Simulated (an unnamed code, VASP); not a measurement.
**MgO: VASP beside the unnamed code**

The input INCAR:

```
ALGO = Normal ; EDIFF = 1E-6
ENCUT = 520 ; GGA = PS
ISIF = 2 ; ISMEAR = 0
LASPH = T ; LCHARG = F
LREAL = F ; LWAVE = F
NBANDS = 26 ; NELM = 60
PREC = Accurate ; SIGMA = 0.05
```

File KPOINTS:

```
k-points
0
Gamma
  6 6 6
```

Contents of POSCAR:

```
MgO
1.0
    4.2142114404      0.0000000000      0.0000000000
    0.0000000000     -4.2142114404      0.0000000000
    0.0000000000      0.0000000000     -4.2142114404
Mg O
4 4
Direct
   -0.0880902787     -0.0880902787      0.0000000000
    0.5000000000      0.5000000000      0.0000000000
    0.5000000000      0.0000000000      0.5000000000
    0.0000000000      0.5000000000      0.5000000000
    0.5000000000      0.0000000000      0.0000000000
    0.0000000000      0.5000000000      0.0000000000
    0.0000000000      0.0000000000      0.5000000000
    0.5000000000      0.5000000000      0.5000000000
```

Input for the unnamed code:

```yaml
crystal:
  lattice:
    - [4.2142114404, 0.0, 0.0]
    - [0.0, -4.2142114404, 0.0]
    - [0.0, 0.0, -4.2142114404]
  atoms:
    - { symbol: Mg, position: [-0.0880902787, -0.0880902787, 0.0] }
    - { symbol: Mg, position: [0.5, 0.5, 0.0] }
    - { symbol: Mg, position: [0.5, 0.0, 0.5] }
    - { symbol: Mg, position: [0.0, 0.5, 0.5] }
    - { symbol: O, position: [0.5, 0.0, 0.0] }
    - { symbol: O, position: [0.0, 0.5, 0.0] }
    - { symbol: O, position: [0.0, 0.0, 0.5] }
    - { symbol: O, position: [0.5, 0.5, 0.5] }
basis:
  ecutwfc: 420
kpoints:
  mp_grid: { grid: [6, 6, 6] }
hamiltonian:
  xc: pbesol
scf:
  occupations: { method: gaussian, width: 0.05 }
output:
  forces: true
  stress: true
  eigenvalues: true
```

Alike in both runs: task single point; functional PBEsol; k mesh 6 × 6 × 6; occupations gaussian, width 0.05 eV; no spin polarisation.

```csv
,VASP,unnamed code
version,VASP 6.6.1,unnamed code
potentials or method,"VASP PAW PBE potentials, release 64 (Mg, O)","scalar-relativistic, plane waves, PAW"
plane-wave cutoff (eV),520,420
valence electrons in the cell,32,64
```

|  | VASP | unnamed code | unnamed code less VASP |
| --- | --- | --- | --- |
| gap on the k mesh at the Fermi level (eV) | 4.57 | 4.56 | -0.004 |
| least direct gap on the mesh (eV) | 4.57 | 4.56 | -0.004 |
| pressure (GPa) | 8.0 | 8.2 | +0.17 |
| traceless stress, the component that is largest in VASP (GPa) | -7.75 | -7.54 | +0.210 |
| rms of the force components (eV/Å) | 1.599 | 1.563 | -0.0366 |

VASP's potentials were made for PBE, not for PBEsol. Atom by atom the forces differ by 0.037 eV/Å (rms over components). VASP's potentials hold 32 valence electrons a cell and the unnamed code's 64, so a difference there can come from the potentials and not from the codes.

How long it took:

|  | VASP | unnamed code |
| --- | --- | --- |
| wall time | not given | 13 s |
| run on | 1 core | 1 thread |
| processor | Intel Xeon Platinum 8375C (Ice Lake) | Arm Neoverse V1 |
| launch command | `mpirun -np 1 vasp_std > vasp.out` | `dft run input.yaml --threads 1 --pin off --max-ram 2560MiB --backend cpu --events-out ev --progress --plain --runs-dir out` |

Each time is that of a single run on a shared host, so it is rough. A run may also have computed things that aren't shown. The unnamed code was a development build. These times show the scale of the cost.
